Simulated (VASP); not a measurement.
A run of VASP 6.6.1 is set up as follows.

Contents of INCAR:

```
ALGO = Fast ; EDIFF = 1E-7
ENCUT = 520 ; GGA = PE
ISIF = 2 ; ISMEAR = -1
LASPH = True ; LCHARG = False
LREAL = Auto ; LWAVE = False
NBANDS = 34 ; NELM = 100
PREC = Accurate ; SIGMA = 0.02
```

KPOINTS

```
k-points
0
Gamma
  8 8 8
```

The input POSCAR:

```
LiH2N
1.0
   -2.5215500000      2.5215500000      5.1131000000
    2.5215500000     -2.5215500000      5.1131000000
    2.5215500000      2.5215500000     -5.1131000000
Li H N
4 8 4
Direct
    0.4945281400     -0.0054718600      0.5000000000
    1.0054718600      0.5054718600      0.5000000000
    0.0000000000      0.0000000000      0.0000000000
    0.2500000000      0.7500000000      0.5000000000
    0.5368056952      0.4670400293      0.2511720258
    0.5329599707      0.7841319965      0.0697656659
    0.2158680035      0.2856336694      0.7488279742
    0.7143663306      0.4631943048      0.9302343341
    0.6858753869      0.5768315103      0.6504325145
    0.4231684897      0.0736010042      0.1090438766
    0.9263989958      0.0354428723      0.3495674855
    0.9645571277      0.3141246131      0.8909561234
    0.6369087948      0.6561855928      0.5239030292
    0.3438144072      0.8677174365      0.9807232020
    0.1322825635      0.1130057655      0.4760969708
    0.8869942345      0.3630912052      0.0192767980
```

Potentials or basis: VASP PAW PBE potentials, release 64 (Li_sv, H, N).

Command:

```bash
$ cat potpaw_PBE.64/Li_sv/POTCAR potpaw_PBE.64/H/POTCAR potpaw_PBE.64/N/POTCAR > POTCAR
$ mpirun -np 1 vasp_std > vasp.out
```

Predict the band gap on the k mesh.

3.25 eV (least direct gap 3.42 eV).

What does it give for the largest force?

0.024 eV/Å.

Forces on the atoms (eV/Å):
```
Li   0.000  0.000  0.008
Li   0.000  0.000 -0.008
Li   0.000  0.000  0.000
Li   0.000  0.000  0.000
H   -0.005 -0.008  0.012
H   -0.008  0.005 -0.012
H    0.005  0.008  0.012
H    0.008 -0.005 -0.012
H    0.013  0.017 -0.011
H    0.017 -0.013  0.011
H   -0.013 -0.017 -0.011
H   -0.017  0.013  0.011
N   -0.009  0.001  0.007
N    0.001  0.009 -0.007
N    0.009 -0.001  0.007
N   -0.001 -0.009 -0.007
```

 As with any semilocal functional, this PBE gap is likely too small.

Time and hardware: the PBE single point behind this (16 atoms in its input) took 25 min of wall time on one MPI rank of Intel Xeon Platinum 8488C (Sapphire Rapids). The host was shared with other jobs, which can slow a run.
